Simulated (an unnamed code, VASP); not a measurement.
## In: VASP beside the unnamed code

Contents of POSCAR:

```
In
1.0
    5.2864609513      0.0000000000      0.0000000000
   -2.6432304757      4.5782094800      0.0000000000
    0.0000000000      0.0000000000      3.2406005632
In
3
Direct
    0.0000000000      0.0000000000      0.0000000000
    0.3333333333      0.6666666667      0.5000000000
    0.6666666667      0.3333333333      0.5000000000
```

INCAR.step1

```
PREC     = Accurate       # precision mode
ENCUT    = 600            # plane-wave cutoff, eV
ISMEAR   = -1             # smearing method
SIGMA    = 0.1            # smearing width, eV
LREAL    = F              # projectors in reciprocal space
LASPH    = T              # aspherical terms in the spheres
NELM     = 60             # most SCF steps
GGA      = PE             # functional
ALGO     = Normal         # electronic algorithm
EDIFF    = 1E-4           # SCF threshold, eV
LWAVE    = T              # write WAVECAR
LCHARG   = F              # write CHGCAR
```

Contents of INCAR.step2:

```
PREC     = Accurate       # precision mode
ENCUT    = 600            # plane-wave cutoff, eV
EDIFF    = 1E-6           # SCF threshold, eV
ISMEAR   = -1             # smearing method
SIGMA    = 0.1            # smearing width, eV
LREAL    = F              # projectors in reciprocal space
LASPH    = T              # aspherical terms in the spheres
NELM     = 60             # most SCF steps
ALGO     = Normal         # electronic algorithm
ISIF     = 3              # what is computed and relaxed
LWAVE    = F              # write WAVECAR
LCHARG   = F              # write CHGCAR
METAGGA  = R2SCAN         # meta-GGA
LMIXTAU  = T            
IBRION   = 2              # ionic algorithm
NSW      = 80             # ionic steps
EDIFFG   = -0.01          # ionic threshold
ISTART   = 1
```

Contents of KPOINTS:

```
Automatic mesh
0
Gamma
  7 7 10
```

Input for the unnamed code:

```yaml
crystal:
  lattice:
    - [5.2864609513, 0.0, 0.0]
    - [-2.6432304757, 4.57820948, 0.0]
    - [0.0, 0.0, 3.2406005632]
  atoms:
    - { symbol: In, position: [0.0, 0.0, 0.0] }
    - { symbol: In, position: [0.3333333333, 0.6666666667, 0.5] }
    - { symbol: In, position: [0.6666666667, 0.3333333333, 0.5] }
hamiltonian:
  xc: r2scan
  pseudopotentials:
    kind: paw
    paw:
      In: "pseudopotentials/In.paw"
basis:
  ecutwfc: 500
  fft_grid_basis: typed
kpoints:
  mp_grid: { grid: [7, 7, 10], shift: [0, 0, 0] }
magnetization:
  spin_polarized: false
scf:
  occupations: { method: fermi_dirac, width: 0.1 }
relax:
  max_steps: 60
  f_tol: 0.01
  cell: {}
```

Alike in both runs: task relaxation of cell and atoms; functional r2SCAN; k mesh 7 × 7 × 10; occupations fermi-dirac, width 0.1 eV; no spin polarisation.

|  | VASP | unnamed code |
| --- | --- | --- |
| version | VASP 6.6.1 | unnamed code |
| potentials or method | VASP PAW PBE potentials, release 64 (In_d) | plane waves (500 eV) with PAW, scalar-relativistic |
| plane-wave cutoff (eV) | 600 | 500 |
| valence electrons in the cell | 39 | 39 |

|  | VASP | unnamed code | unnamed code less VASP |
| --- | --- | --- | --- |
| relaxed volume (Å³/atom) | 26.78 | 26.76 | -0.022 |
| relaxed length of the cell vector where the two differ most in proportion (Å) | 3.288 | 3.286 | -0.0020 |

VASP's potentials were made for PBE, not for r2SCAN.

Time and hardware:

- unnamed code: 50 s of wall time on 1 thread of an Intel Xeon Platinum 8259CL (Skylake/Cascade Lake), started by `dft run input.yaml --threads 1 --pin off --max-ram 3584MiB --backend cpu --events-out ev --progress --plain --runs-dir out`.

Each time is that of a single run on a shared host, so it is rough. The unnamed code's time covers its whole relaxation, of 4 steps. The unnamed code was a development build. These times show the scale of the cost.
